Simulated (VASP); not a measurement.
# TeO5 (I4/mmm) in VASP: single point with PBE

Aim: the single point of TeO5 with PBE.

All numbers are computed with VASP 6.6.1; they aren't measurements. Logs are shortened: lines on timing, memory, paths and dates and some standing lists are left out, and cuts for length are marked.

## (1) The cell of the first run

Symmetry: I4/mmm, No. 139, tetragonal system. The conventional cell has a = 5.321 Å, b = 5.321 Å, c = 6.018 Å, α = 90.00°, β = 90.00°, γ = 90.00°. Te (site symmetry 4/mmm) has 4 O at 1.91 Å within 2.5 Å. O (site symmetry m2m) has 1 O at 1.85 Å and 1 Te at 1.91 Å within 2.5 Å. O (site symmetry 4/mmm) has 4 O at 1.85 Å within 2.5 Å.

The cell was generated, and may not be a known phase.

## (2) Single point, PBE

INCAR

```
  ALGO = Normal
  EDIFF = 1E-6
  ENCUT = 600
  GGA = PE
  GGA_COMPAT = False
  ISIF = 2
  ISMEAR = 0
  LASPH = True
  LCHARG = False
  LREAL = False
  LWAVE = False
  NBANDS = 27
  NELM = 120
  PREC = Accurate
  SIGMA = 0.2
```

KPOINTS

```
k-points
0
Gamma
  4 4 4
```

POSCAR

```
TeO5
1.0
   -2.6603230812      2.6603230812      3.0092105563
    2.6603230812     -2.6603230812      3.0092105563
    2.6603230812      2.6603230812     -3.0092105563
Te O
1 5
Direct
    0.5000000000      0.5000000000      0.0000000000
    0.2463662524      0.2463662524      0.4927325049
    0.7536337476      0.7536337476      0.5072674951
    0.2463662524      0.7536337476      0.0000000000
    0.7536337476      0.2463662524      0.0000000000
    0.0000000000      0.0000000000      0.0000000000
```

Potentials or basis: VASP PAW PBE potentials, release 64 (Te, O).

The run is started by

```console
> cat potpaw_PBE.64/Te/POTCAR potpaw_PBE.64/O/POTCAR > POTCAR
> mpirun -np 1 vasp_std > vasp.out
```

OUTCAR:

```text
EDIFF = 1E-6
   ENCUT = 600
   GGA = PE
   ISIF = 2
   ISMEAR = 0
   LASPH = True
   LREAL = False
   NELM = 120
   PREC = Accurate

 ion  position               nearest neighbor table
   1  0.500  0.500  0.000-   3 1.91   2 1.91   5 1.91   4 1.91
   2  0.246  0.246  0.493-   6 1.85   1 1.91
   3  0.754  0.754  0.507-   6 1.85   1 1.91
   4  0.246  0.754  0.000-   6 1.85   1 1.91
   5  0.754  0.246  0.000-   6 1.85   1 1.91
   6  0.000  0.000  0.000-   4 1.85   5 1.85   2 1.85   3 1.85

  LATTYP: Found a body centered tetragonal cell.
 ALAT       =     5.3206461624
 C/A-ratio  =     1.1311447762

  Lattice vectors:

 A1 = (  -2.6603230812,   2.6603230812,   3.0092105563)
 A2 = (   2.6603230812,  -2.6603230812,   3.0092105563)
 A3 = (   2.6603230812,   2.6603230812,  -3.0092105563)

Analysis of symmetry for initial positions (statically):
=====================================================================
 Subroutine PRICEL returns:
 Original cell was already a primitive cell.

 Routine SETGRP: Setting up the symmetry group for a
 body centered tetragonal supercell.

 Subroutine GETGRP returns: Found 16 space group operations
 (whereof 16 operations were pure point group operations)
 out of a pool of 16 trial point group operations.

The static configuration has the point symmetry D_4h.

Analysis of symmetry for dynamics (positions and initial velocities):
=====================================================================
 Subroutine PRICEL returns:
 Original cell was already a primitive cell.

 Routine SETGRP: Setting up the symmetry group for a
 body centered tetragonal supercell.

 Subroutine GETGRP returns: Found 16 space group operations
 (whereof 16 operations were pure point group operations)
 out of a pool of 16 trial point group operations.

The dynamic configuration has the point symmetry D_4h.

 Subroutine INISYM returns: Found 16 space group operations
 (whereof 16 operations are pure point group operations),
 and found     1 'primitive' translations

----------------------------------------------------------------------------------------

[... 84 lines left out ...]
   LSORBIT =      F    spin-orbit coupling
   LASPH  =      T    aspherical Exc in radial PAW
   ENCUT  =  600.0 eV  44.10 Ry    6.64 a.u.   9.62  9.62  9.62*2*pi/ulx,y,z
   NELM   =    120;   NELMIN=  2; NELMDL= -5     # of ELM steps
   EDIFF  = 0.1E-05   stopping-criterion for ELM
   LREAL  =      F    real-space projection
   EDIFFG = 0.1E-04   stopping-criterion for IOM
   NSW    =      0    number of steps for IOM
   IBRION =     -1    ionic relax: 0-MD 1-quasi-New 2-CG
   NFREE  =      0    steps in history (QN), initial steepest desc. (CG)
   ISIF   =      2    stress and relaxation
   ISYM   =      2    0-nonsym 1-usesym 2-fastsym
   POTIM  = 0.5000    time-step for ionic-motion
   TEBEG  =    0.0;   TEEND  =   0.0 temperature during run
   PSTRESS=    0.0 pullay stress
   NELECT =      36.0000    total number of electrons
   NUPDOWN=      -1.0000    fix difference up-down
   EMIN   =  10.00;   EMAX   =-10.00  energy-range for DOS
   EFERMI =   0.00;   METHOD = LEGACY
   ISMEAR =     0;   SIGMA  =   0.20  broadening in eV -4-tet -1-fermi 0-gaus
   EFERMI_NEDOS =   21; number of points for ismear=-14 and -15
   IALGO  =     38    algorithm
   IMIX   =      4    mixing-type and parameters
     AMIX     =   0.40;   BMIX     =  1.00
     AMIX_MAG =   1.60;   BMIX_MAG =  1.00
  volume/ion in A,a.u.               =      14.20        95.81
  Fermi-wavevector in a.u.,A,eV,Ry     =   1.228519  2.321564 20.534715  1.509259
  Thomas-Fermi vector in A             =   2.363441
   LORBIT       =      0    0 simple, 1 ext, 2 COOP (PROOUT), +10 PAW based schemes
   GGA     = PE    functional components
   LHFCALC =     F    Hartree Fock is set to
   AEXX    =    0.0000 exact exchange contribution
   IVDW    =     0    specifies the selected vdW correction
   LEPSILON=     F    determine dielectric tensor
   LRPA    =     F    only Hartree local field effects (RPA)
 non-spin polarized calculation
 Gauss-broadening in eV      SIGMA  =   0.20
  energy-cutoff  :      600.00
  volume of cell :       85.19
 maximum number of plane-waves:      2869
 NGX is ok and might be reduce to    40

 number of electron      36.0000003 magnetization

 Free energy of the ion-electron system (eV)
  ---------------------------------------------------
  ext. energy  EPLUGINS =         0.00000000
  ---------------------------------------------------
  free energy    TOTEN  =       -23.94320777 eV

  energy without entropy =      -23.86213976  energy(sigma->0) =      -23.90267376

 E-fermi :   1.0072     XC(G=0):  -9.3291

 val. band max:        0.9927359548   @ k =   0.5000   0.0000   0.0000
 cond. band min:       1.0096141026   @ k =  -0.2500   0.2500   0.2500
 fundamental gap:      0.0168781479
 Fermi energy:         1.0072005410

 k-point     1 :       0.0000    0.0000    0.0000
  band No.  band energies     occupation
      1     -18.8491      2.00000
      2     -16.1624      2.00000
      3     -16.1624      2.00000
      4     -15.7265      2.00000
      5     -15.0635      2.00000
      6      -7.2361      2.00000
[... 379 lines left out ...]
     26      12.4817      0.00000
     27      13.3856      0.00000

------------------------ aborting loop because EDIFF is reached ----------------------------------------

  FORCE on cell =-STRESS in cart. coord.  units (eV):
  Direction    XX          YY          ZZ          XY          YZ          ZX
  --------------------------------------------------------------------------------------
  -------------------------------------------------------------------------------------
  Total       -0.3155503     -0.3155503     -0.2037143      0.0000000     -0.0000000      0.0000000
  in kB       -5.9346866     -5.9346866     -3.8313400      0.0000000     -0.0000000      0.0000000
  external PRESSURE =      -5.2335711 kB  Pullay stress =       0.0000000 kB

 VOLUME and BASIS-vectors are now :
 -----------------------------------------------------------------------------
  energy-cutoff  :      600.00
  volume of cell :       85.19
      direct lattice vectors                 reciprocal lattice vectors
    -2.660323081  2.660323081  3.009210556     0.000000000  0.187947097  0.166156535
     2.660323081 -2.660323081  3.009210556     0.187947097  0.000000000  0.166156535
     2.660323081  2.660323081 -3.009210556     0.187947097  0.187947097  0.000000000

 POSITION                                       TOTAL-FORCE (eV/Angst)
 -----------------------------------------------------------------------------------
      0.00000      0.00000      3.00921        -0.000000      0.000000     -0.000000
      1.31083      1.31083     -0.00000        -0.050756     -0.050756     -0.000000
      1.34950      1.34950      3.00921         0.050756      0.050756      0.000000
      1.34950     -1.34950      3.00921         0.050756     -0.050756      0.000000
     -1.34950      1.34950      3.00921        -0.050756      0.050756     -0.000000
      0.00000      0.00000      0.00000        -0.000000      0.000000     -0.000000
 -----------------------------------------------------------------------------------
    total drift:                               -0.000000     -0.000000      0.000000

  FREE ENERGIE OF THE ION-ELECTRON SYSTEM (eV)
  ---------------------------------------------------
  free  energy   TOTEN  =       -23.9432077652 eV

  energy  without entropy=      -23.8621397554  energy(sigma->0) =      -23.90267376
```

OSZICAR:

```text
N       E                     dE             d eps       ncg     rms          rms(c)
DAV:   1     0.210765744212E+03    0.21077E+03   -0.19963E+04   702   0.137E+03
DAV:   2    -0.162309236960E+02   -0.22700E+03   -0.21859E+03   898   0.276E+02
DAV:   3    -0.293122721297E+02   -0.13081E+02   -0.12891E+02   841   0.692E+01
DAV:   4    -0.294326199482E+02   -0.12035E+00   -0.12022E+00   843   0.726E+00
DAV:   5    -0.294340707408E+02   -0.14508E-02   -0.14507E-02   842   0.778E-01    0.221E+01
DAV:   6    -0.289467166098E+02    0.48735E+00   -0.72484E+01   741   0.368E+01    0.228E+01
DAV:   7    -0.240470860111E+02    0.48996E+01   -0.80298E+00   731   0.257E+01    0.931E+00
DAV:   8    -0.239751580102E+02    0.71928E-01   -0.12614E+00   739   0.711E+00    0.825E+00
DAV:   9    -0.239430643204E+02    0.32094E-01   -0.12579E-01   872   0.235E+00    0.288E+00
DAV:  10    -0.239435781926E+02   -0.51387E-03   -0.75296E-03   782   0.505E-01    0.133E+00
DAV:  11    -0.239434888338E+02    0.89359E-04   -0.30759E-03   827   0.342E-01    0.432E-01
DAV:  12    -0.239432079938E+02    0.28084E-03   -0.65664E-04   783   0.186E-01    0.129E-01
DAV:  13    -0.239432073899E+02    0.60383E-06   -0.44210E-05   831   0.439E-02    0.651E-02
DAV:  14    -0.239432077652E+02   -0.37526E-06   -0.87656E-06   774   0.185E-02
   1 F= -.23943208E+02 E0= -.23902674E+02  d E =-.810680E-01
```

stdout:

```text
POSCAR found type information on POSCAR TeO
 POSCAR found :  2 types and       6 ions
 scaLAPACK will be used
 LDA part: xc-table for (Slater+PW92), standard interpolation
 POSCAR, INCAR and KPOINTS ok, starting setup
 FFT: planning ... GRIDC
 FFT: planning ... GRID_SOFT
 FFT: planning ... GRID
 WAVECAR not read
 entering main loop
```

It took 33 s on 1 thread of Intel Xeon 8481C, shared host; peak memory 0.25 GiB.

Results:

```
Free energy            : -23.9432 eV
Pressure               : -0.5 GPa
Largest force          : 0.072 eV/Å
Band gap on the k mesh : zero (bands 18 and 19 overlap by 0.58 eV)
```

Forces on the atoms (eV/Å):
```
Te   0.000  0.000  0.000
O   -0.051 -0.051  0.000
O    0.051  0.051  0.000
O    0.051 -0.051  0.000
O   -0.051  0.051  0.000
O    0.000  0.000  0.000
```

Stress tensor (GPa, compression positive):
```
-0.59  0.00  0.00
 0.00 -0.59  0.00
 0.00  0.00 -0.38
```

Caveat: the k points lie up to 0.39 Å⁻¹ apart, too coarse for converged energies and pressures of a metal; spin-orbit coupling is left out, which moves the levels of the heavy elements.
